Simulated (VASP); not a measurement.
# RaSbPt (P-6m2) in VASP: further runs

The runs below take RaSbPt through single point, relaxation of shape and atoms at fixed volume, with PBE.

Program: VASP 6.6.1. These are calculated values, not measurements. Logs are shortened: lines on timing, memory, paths and dates and some standing lists are left out, and cuts for length are marked.

## 1. The cell of the first run

The structure is hexagonal, space group P-6m2 (No. 187). The conventional cell has a = 5.049 Å, b = 5.049 Å, c = 5.511 Å, α = 90.00°, β = 90.00°, γ = 120.00°. Within 5.6 Å of Ra (site symmetry -6m2) lie 6 Pt at 4.01 Å and 6 Sb at 4.01 Å and 8 Ra at 5.05 to 5.51 Å. Pt (site symmetry -6m2) has 3 Sb at 2.92 Å within 3.8 Å. Within 3.8 Å of Sb (site symmetry -6m2) lie 3 Pt at 2.92 Å.

## 2. Single point, PBE

Input file INCAR:

```
SYSTEM = RaSbPt
PREC = Accurate
ENCUT = 520
EDIFF = 1E-6
ISMEAR = 0
SIGMA = 0.05
LREAL = .False.
LASPH = .True.
NELM = 60
ALGO = Fast
ISIF = 2
LWAVE = .False.
LCHARG = .False.
GGA = PE
NBANDS = 20
```

Input file KPOINTS:

```
regular mesh
0
Gamma
  4 4 4
  0 0 0
```

Input file POSCAR:

```
RaSbPt
1.0
    5.0490057930      0.0000000000      0.0000000000
   -2.5245028966      4.3725672806      0.0000000000
    0.0000000000      0.0000000000      5.5114731274
Ra Pt Sb
1 1 1
Direct
    0.0000000000      0.0000000000      0.0000000000
    0.3333333333      0.6666666667      0.5000000000
    0.6666666667      0.3333333333      0.5000000000
```

Potentials or basis: VASP PAW PBE potentials, release 64 (Ra_sv, Pt, Sb).

Command:

```sh
$ cat potpaw_PBE.64/Ra_sv/POTCAR potpaw_PBE.64/Pt/POTCAR potpaw_PBE.64/Sb/POTCAR > POTCAR
$ mpirun -np 1 vasp_std > vasp.out
```

OUTCAR:

```text
SYSTEM = RaSbPt
   PREC = Accurate
   ENCUT = 520
   EDIFF = 1E-6
   ISMEAR = 0
   LREAL = .False.
   LASPH = .True.
   NELM = 60
   ISIF = 2
   GGA = PE

 ion  position               nearest neighbor table
   1  0.000  0.000  0.000-
   2  0.333  0.667  0.500-   3 2.92   3 2.92   3 2.92
   3  0.667  0.333  0.500-   2 2.92   2 2.92   2 2.92

  LATTYP: Found a hexagonal cell.
 ALAT       =     5.0490057930
 C/A-ratio  =     1.0915957227

  Lattice vectors:

 A1 = (   5.0490057930,   0.0000000000,   0.0000000000)
 A2 = (  -2.5245028966,   4.3725672806,   0.0000000000)
 A3 = (   0.0000000000,   0.0000000000,   5.5114731274)

Analysis of symmetry for initial positions (statically):
=====================================================================
 Subroutine PRICEL returns:
 Original cell was already a primitive cell.

 Routine SETGRP: Setting up the symmetry group for a
 hexagonal supercell.

 Subroutine GETGRP returns: Found 12 space group operations
 (whereof 12 operations were pure point group operations)
 out of a pool of 24 trial point group operations.

The static configuration has the point symmetry D_3h.

Analysis of symmetry for dynamics (positions and initial velocities):
=====================================================================
 Subroutine PRICEL returns:
 Original cell was already a primitive cell.

 Routine SETGRP: Setting up the symmetry group for a
 hexagonal supercell.

 Subroutine GETGRP returns: Found 12 space group operations
 (whereof 12 operations were pure point group operations)
 out of a pool of 24 trial point group operations.

The dynamic configuration has the point symmetry D_3h.

 Subroutine INISYM returns: Found 12 space group operations
 (whereof 12 operations are pure point group operations),
 and found     1 'primitive' translations

----------------------------------------------------------------------------------------

                                     Primitive cell

  volume of cell :     121.6774

  direct lattice vectors                    reciprocal lattice vectors
     5.049005793  0.000000000  0.000000000     0.198058794  0.114349298  0.000000000
    -2.524502897  4.372567281  0.000000000     0.000000000  0.228698596  0.000000000
     0.000000000  0.000000000  5.511473127     0.000000000  0.000000000  0.181439694

  length of vectors
     5.049005793  5.049005793  5.511473127     0.228698596  0.228698596  0.181439694

  position of ions in fractional coordinates (direct lattice)
     0.000000000  0.000000000  0.000000000
     0.333333333  0.666666667  0.500000000
     0.666666667  0.333333333  0.500000000

  ion indices of the primitive-cell ions
   primitive index   ion index
                 1           1
                 2           2
                 3           3

----------------------------------------------------------------------------------------

 KPOINTS: regular mesh

Automatic generation of k-mesh.
 Grid dimensions read from file:
 generate k-points for:    4    4    4

 Generating k-lattice:

  Cartesian coordinates                     Fractional coordinates (reciprocal lattice)
     0.049514699  0.028587325  0.000000000     0.250000000 -0.000000000  0.000000000
     0.000000000  0.057174649  0.000000000     0.000000000  0.250000000  0.000000000
     0.000000000  0.000000000  0.045359924     0.000000000  0.000000000  0.250000000

  Length of vectors
     0.057174649  0.057174649  0.045359924

  Shift w.r.t. Gamma in fractional coordinates (k-lattice)
     0.000000000  0.000000000  0.000000000

 Subroutine IBZKPT returns following result:
 ===========================================

 Found     12 irreducible k-points:

 Following reciprocal coordinates:
            Coordinates               Weight
  0.000000  0.000000  0.000000      1.000000
  0.250000  0.000000  0.000000      6.000000
  0.500000  0.000000  0.000000      3.000000
  0.250000  0.250000  0.000000      6.000000
  0.000000  0.000000  0.250000      2.000000
  0.250000  0.000000  0.250000     12.000000
  0.500000  0.000000  0.250000      6.000000
  0.250000  0.250000  0.250000     12.000000
  0.000000  0.000000  0.500000      1.000000
  0.250000  0.000000  0.500000      6.000000
  0.500000  0.000000  0.500000      3.000000
  0.250000  0.250000  0.500000      6.000000
   k-points           NKPTS =     12   k-points in BZ     NKDIM =     12   number of bands    NBANDS=     20
   number of dos      NEDOS =    301   number of ions     NIONS =      3
   total plane-waves  NPLWV =  67200
   dimension x,y,z NGX =    40 NGY =   40 NGZ =   42
   dimension x,y,z NGXF=    80 NGYF=   80 NGZF=   84
   ions per type =               1   1   1
   NGX,Y,Z   is equivalent  to a cutoff of  13.17, 13.17, 12.67 a.u.
   NGXF,Y,Z  is equivalent  to a cutoff of  26.34, 26.34, 25.34 a.u.
 SYSTEM =  RaSbPt
   PREC   = accura    normal or accurate (medium, high low for compatibility)
   ISTART =      0    job   : 0-new  1-cont  2-samecut
   ICHARG =      2    charge: 1-file 2-atom 10-const
   ISPIN  =      1    spin polarized calculation?
   LNONCOLLINEAR =      F non collinear calculations
   LSORBIT =      F    spin-orbit coupling
   LASPH  =      T    aspherical Exc in radial PAW
   ENCUT  =  520.0 eV  38.22 Ry    6.18 a.u.   9.39  9.39 10.25*2*pi/ulx,y,z
   NELM   =     60;   NELMIN=  2; NELMDL= -5     # of ELM steps
   EDIFF  = 0.1E-05   stopping-criterion for ELM
   LREAL  =      F    real-space projection
   EDIFFG = 0.1E-04   stopping-criterion for IOM
   NSW    =      0    number of steps for IOM
   IBRION =     -1    ionic relax: 0-MD 1-quasi-New 2-CG
   NFREE  =      0    steps in history (QN), initial steepest desc. (CG)
   ISIF   =      2    stress and relaxation
   ISYM   =      2    0-nonsym 1-usesym 2-fastsym
   POTIM  = 0.5000    time-step for ionic-motion
   TEBEG  =    0.0;   TEEND  =   0.0 temperature during run
   PSTRESS=    0.0 pullay stress
   NELECT =      25.0000    total number of electrons
   NUPDOWN=      -1.0000    fix difference up-down
   EMIN   =  10.00;   EMAX   =-10.00  energy-range for DOS
   EFERMI =   0.00;   METHOD = LEGACY
   ISMEAR =     0;   SIGMA  =   0.05  broadening in eV -4-tet -1-fermi 0-gaus
   EFERMI_NEDOS =   21; number of points for ismear=-14 and -15
   IALGO  =     68    algorithm
   IMIX   =      4    mixing-type and parameters
     AMIX     =   0.40;   BMIX     =  1.00
     AMIX_MAG =   1.60;   BMIX_MAG =  1.00
  volume/ion in A,a.u.               =      40.56       273.71
  Fermi-wavevector in a.u.,A,eV,Ry     =   0.966017  1.825508 12.696808  0.933189
  Thomas-Fermi vector in A             =   2.095783
   LORBIT       =      0    0 simple, 1 ext, 2 COOP (PROOUT), +10 PAW based schemes
   GGA     = PE    functional components
   LHFCALC =     F    Hartree Fock is set to
   AEXX    =    0.0000 exact exchange contribution
   IVDW    =     0    specifies the selected vdW correction
   LEPSILON=     F    determine dielectric tensor
   LRPA    =     F    only Hartree local field effects (RPA)
 non-spin polarized calculation
 RMM-DIIS sequential band-by-band and
 Gauss-broadening in eV      SIGMA  =   0.05
  energy-cutoff  :      520.00
  volume of cell :      121.68
 maximum number of plane-waves:      3296
 NGX is ok and might be reduce to    40
   NGX = 19   NGY = 19   NGZ = 21

 number of electron      25.0000001 magnetization

 Free energy of the ion-electron system (eV)
  ---------------------------------------------------
  ext. energy  EPLUGINS =         0.00000000
  ---------------------------------------------------
  free energy    TOTEN  =       -13.30744685 eV

  energy without entropy =      -13.30564118  energy(sigma->0) =      -13.30654402

 E-fermi :   3.7777     XC(G=0):  -8.6136

 val. band max:        3.7433459649   @ k =   0.2500   0.2500   0.0000
 cond. band min:       3.8714785868   @ k =   0.2500   0.0000   0.5000
 fundamental gap:      0.1281326219
 Fermi energy:         3.7777133428

 k-point     1 :       0.0000    0.0000    0.0000
  band No.  band energies     occupation
      1     -26.4921      2.00000
      2      -8.1291      2.00000
      3      -8.1138      2.00000
      4      -8.1138      2.00000
      5      -5.3273      2.00000
      6       0.6808      2.00000
[... 12 lines left out ...]
     19       7.9327      0.00000
     20       7.9329      0.00000

 k-point     2 :       0.2500    0.0000    0.0000
  band No.  band energies     occupation
      1     -26.4898      2.00000
      2      -8.2350      2.00000
      3      -8.1367      2.00000
      4      -8.1123      2.00000
      5      -5.0331      2.00000
      6       0.2063      2.00000
[... 12 lines left out ...]
     19       7.8910      0.00000
     20       8.2521      0.00000

 k-point     3 :       0.5000    0.0000    0.0000
  band No.  band energies     occupation
      1     -26.4876      2.00000
      2      -8.3441      2.00000
      3      -8.1594      2.00000
      4      -8.0952      2.00000
      5      -4.7150      2.00000
      6      -0.1681      2.00000
[... 12 lines left out ...]
     19       8.6557      0.00000
     20       8.7143      0.00000

 k-point     4 :       0.2500    0.2500    0.0000
  band No.  band energies     occupation
      1     -26.4876      2.00000
      2      -8.3015      2.00000
      3      -8.2043      2.00000
      4      -8.0951      2.00000
      5      -4.7241      2.00000
      6       0.0161      2.00000
[... 153 lines left out ...]
 k-point    11 :       0.5000    0.0000    0.5000
  band No.  band energies     occupation
      1     -26.4870      2.00000
      2      -8.2972      2.00000
      3      -8.1682      2.00000
      4      -8.1524      2.00000
      5      -4.7880      2.00000
      6       0.1245      2.00000
[... 12 lines left out ...]
     19       8.9104      0.00000
     20       9.4752      0.00000

 k-point    12 :       0.2500    0.2500    0.5000
  band No.  band energies     occupation
      1     -26.4870      2.00000
      2      -8.2624      2.00000
      3      -8.1890      2.00000
      4      -8.1695      2.00000
      5      -4.7780      2.00000
      6       0.0376      2.00000
[... 12 lines left out ...]
     19       9.0483      0.00000
     20       9.2265      0.00000

------------------------ aborting loop because EDIFF is reached ----------------------------------------

  FORCE on cell =-STRESS in cart. coord.  units (eV):
  Direction    XX          YY          ZZ          XY          YZ          ZX
  --------------------------------------------------------------------------------------
  -------------------------------------------------------------------------------------
  Total       -7.0563159     -7.0563159     -3.7526118      0.0000000      0.0000000      0.0000000
  in kB      -92.9134387    -92.9134387    -49.4121961      0.0000000      0.0000000      0.0000000
  external PRESSURE =     -78.4130245 kB  Pullay stress =       0.0000000 kB

 VOLUME and BASIS-vectors are now :
 -----------------------------------------------------------------------------
  energy-cutoff  :      520.00
  volume of cell :      121.68
      direct lattice vectors                 reciprocal lattice vectors
     5.049005793  0.000000000  0.000000000     0.198058794  0.114349298  0.000000000
    -2.524502897  4.372567281  0.000000000     0.000000000  0.228698596  0.000000000
     0.000000000  0.000000000  5.511473127     0.000000000  0.000000000  0.181439694

 POSITION                                       TOTAL-FORCE (eV/Angst)
 -----------------------------------------------------------------------------------
      0.00000      0.00000      0.00000        -0.000000      0.000000      0.000000
     -0.00000      2.91504      2.75574         0.000000      0.000000      0.000000
      2.52450      1.45752      2.75574        -0.000000      0.000000      0.000000
 -----------------------------------------------------------------------------------
    total drift:                               -0.000000      0.000000     -0.000000

  FREE ENERGIE OF THE ION-ELECTRON SYSTEM (eV)
  ---------------------------------------------------
  free  energy   TOTEN  =       -13.3074468540 eV

  energy  without entropy=      -13.3056411804  energy(sigma->0) =      -13.30654402
```

Wall time 36 s (1 thread of Intel Xeon Platinum 8375C at 2.90GHz (Ice Lake), shared host); peak memory 0.27 GiB.

Results:

```yaml
Free_energy: -13.3074 eV
Pressure: -7.8 GPa
Band_gap_on_the_k_mesh: zero (an odd number of electrons rules out a gap without spin polarisation)
```

Levels at points of the mesh, in eV from the Fermi level:
| k point | band 8 | band 9 | band 10 | band 11 | band 12 | band 13 | band 14 | band 15 | band 16 | band 17 |
| --- | --- | --- | --- | --- | --- | --- | --- | --- | --- | --- |
| (0.00, 0.00, 0.00) | -2.05 | -1.69 | -1.69 | -0.82 | -0.07 | 0.89 | 0.89 | 1.33 | 3.94 | 3.94 |
| (0.50, 0.00, 0.00) | -2.28 | -1.98 | -1.76 | -1.73 | -0.43 | -0.13 | 1.35 | 2.42 | 2.82 | 4.08 |
| (0.00, 0.00, 0.50) | -2.65 | -1.72 | -1.72 | -1.46 | 0.52 | 1.32 | 1.32 | 2.58 | 3.02 | 3.02 |
| (0.50, 0.00, 0.50) | -2.48 | -1.85 | -1.68 | -1.50 | -0.83 | -0.34 | 0.84 | 2.45 | 4.07 | 4.80 |

Caveat: the cell stands under tension; spin-orbit coupling is left out, which moves the levels of the heavy elements.

## 3. Single point, PBE

This run uses another cell than the first one, of 32.04 Å³/atom.

Input file INCAR:

```
ALGO = Normal
EDIFF = 1E-6
ENCUT = 520
GGA = PE
ISIF = 2
ISMEAR = 0
LASPH = True
LCHARG = True
LELF = True
LREAL = False
LVHAR = True
LWAVE = False
NBANDS = 20
NELM = 100
PREC = Accurate
SIGMA = 0.05
```

Input file KPOINTS:

```
k-points
0
Gamma
  8 8 6
```

Input file POSCAR:

```
RaSbPt
1.0
    4.6359659364      0.0000000001      0.0000000000
   -2.3179829682      4.0148642719      0.0000000000
    0.0000000000      0.0000000000      5.1634851200
Ra Pt Sb
1 1 1
Direct
    0.0000000000      0.0000000000      0.0000000000
    0.3333333333      0.6666666667      0.5000000000
    0.6666666667      0.3333333333      0.5000000000
```

Potentials or basis: VASP PAW PBE potentials, release 64 (Ra_sv, Pt, Sb).

Command:

```sh
$ cat potpaw_PBE.64/Ra_sv/POTCAR potpaw_PBE.64/Pt/POTCAR potpaw_PBE.64/Sb/POTCAR > POTCAR
$ mpirun -np 1 vasp_std > vasp.out
```

Run time: 54 s. Hardware: 1 thread of Intel Xeon Platinum 8375C at 2.90GHz (Ice Lake), shared host; peak memory 0.29 GiB.

Results (log left out):

```
Free energy            : -14.1116 eV
Pressure               : -0.4 GPa
Band gap on the k mesh : zero (an odd number of electrons rules out a gap without spin polarisation)
```

Stress tensor (GPa, compression positive):
```
-0.49  0.00  0.00
 0.00 -0.49  0.00
 0.00  0.00 -0.35
```

Levels at points of the mesh, in eV from the Fermi level:
```csv
k point,band 9,band 10,band 11,band 12,band 13,band 14,band 15,band 16
"(0.00, 0.00, 0.00)",-2.18,-2.18,-0.76,0.92,1.29,1.29,1.63,4.81
"(0.50, 0.00, 0.00)",-2.38,-2.29,-2.17,-0.28,-0.09,1.58,3.11,3.63
"(0.00, 0.00, 0.50)",-2.21,-2.21,-1.84,1.87,2.00,2.00,2.92,3.56
"(0.50, 0.00, 0.50)",-2.19,-2.11,-1.91,-0.94,-0.23,1.02,3.59,4.97
```

Caveat: spin-orbit coupling is left out, which moves the levels of the heavy elements.

## 4. Relaxation of shape and atoms at fixed volume, PBE

This run uses another cell than the first one, of 32.04 Å³/atom.

Input file INCAR:

```
PREC = Accurate
ENCUT = 600
EDIFF = 1E-7
ISMEAR = 0
SIGMA = 0.05
LREAL = False
LASPH = True
NELM = 60
ALGO = Normal
ISIF = 4
LWAVE = False
LCHARG = False
GGA = PE
IBRION = 2
NSW = 60
EDIFFG = -0.01
```

Input file KPOINTS:

```
regular mesh
0
Gamma
  8 8 6
```

Input file POSCAR:

```
RaSbPt
1.0
    4.5967402161      0.0000000001      0.0000000000
   -2.2983701081      3.9808938017      0.0000000000
    0.0000000000      0.0000000000      5.2519850545
Ra Pt Sb
1 1 1
Direct
    0.0000000000      0.0000000000      0.0000000000
    0.3333333333      0.6666666667      0.5000000000
    0.6666666667      0.3333333333      0.5000000000
```

Command:

```sh
$ cat potpaw_PBE.64/Ra_sv/POTCAR potpaw_PBE.64/Pt/POTCAR potpaw_PBE.64/Sb/POTCAR > POTCAR
$ mpirun -np 1 vasp_std > vasp.out
```

Run time: 3.1 min. Hardware: 1 thread of Intel Xeon Platinum 8375C at 2.90GHz (Ice Lake), shared host; peak memory 0.36 GiB.

The run converged. Its results:

- Free energy: -14.1112 eV
- Energy gained by relaxing: 2.3 meV/atom
- Ionic steps: 4
- Pressure after relaxing: -0.4 GPa
- Band gap on the k mesh: zero (an odd number of electrons rules out a gap without spin polarisation)

Step by step:
| step | energy change (eV) | largest force (eV/Å) | pressure (GPa) | volume (Å³) |
| --- | --- | --- | --- | --- |
| 1 | 0.0000 | 0.0000 | -0.04 | 96.11 |
| 2 | -0.0060 | 0.0000 | -0.29 | 96.11 |
| 3 | -0.0068 | 0.0000 | -0.39 | 96.11 |
| 4 | -0.0069 | 0.0000 | -0.39 | 96.11 |

Final structure:
```cif
data_structure
_symmetry_space_group_name_H-M 'P 1'
_symmetry_Int_Tables_number 1
_cell_length_a 4.6319
_cell_length_b 4.6319
_cell_length_c 5.1726
_cell_angle_alpha 90.000
_cell_angle_beta 90.000
_cell_angle_gamma 120.000
_cell_volume 96.11
loop_
_atom_site_label
_atom_site_type_symbol
_atom_site_fract_x
_atom_site_fract_y
_atom_site_fract_z
_atom_site_occupancy
Ra1 Ra 0.00000 0.00000 0.00000 1
Pt1 Pt 0.33333 0.66667 0.50000 1
Sb1 Sb 0.66667 0.33333 0.50000 1
```

Levels at points of the mesh, in eV from the Fermi level:
| k point | band 10 | band 11 | band 12 | band 13 | band 14 | band 15 |
| --- | --- | --- | --- | --- | --- | --- |
| (0.00, 0.00, 0.00) | -2.18 | -0.77 | 0.93 | 1.30 | 1.30 | 1.62 |
| (0.50, 0.00, 0.00) | -2.29 | -2.17 | -0.28 | -0.09 | 1.58 | 3.11 |
| (0.00, 0.00, 0.50) | -2.21 | -1.85 | 1.89 | 2.01 | 2.01 | 2.91 |
| (0.50, 0.00, 0.50) | -2.11 | -1.92 | -0.93 | -0.23 | 1.01 | 3.60 |

Caveat: spin-orbit coupling is left out, which moves the levels of the heavy elements.

## 5. Summary

| task | cell | k mesh | cutoff (eV) | gap on the mesh (eV) | pressure (GPa) |
| --- | --- | --- | --- | --- | --- |
| single point | a = 5.049, b = 5.049, c = 5.511 Å, angles 90.0, 90.0, 120.0°, 3 atoms | 4 × 4 × 4 | 520 | none | -7.8 |
| single point | a = 4.636, b = 4.636, c = 5.163 Å, angles 90.0, 90.0, 120.0°, 3 atoms | 8 × 8 × 6 | 520 | none | -0.4 |
| relaxation of shape and atoms at fixed volume | relaxed from a = 4.597, b = 4.597, c = 5.252 Å, angles 90.0, 90.0, 120.0°, 3 atoms | 8 × 8 × 6 | 600 | none | -0.4 |

Alike in all rows: level PBE; potentials or basis VASP PAW PBE potentials, release 64 (Ra_sv, Pt, Sb); no spin polarisation; smearing gaussian 0.05 eV.

Caveats: spin-orbit coupling is left out, which moves the levels of the heavy elements; the cell stands under tension (at least some runs).

Total energies depend on the potentials used, so only differences within one code and one set of settings carry meaning.

The gap in the log of VASP goes by the Fermi energy; the results here count the filled bands.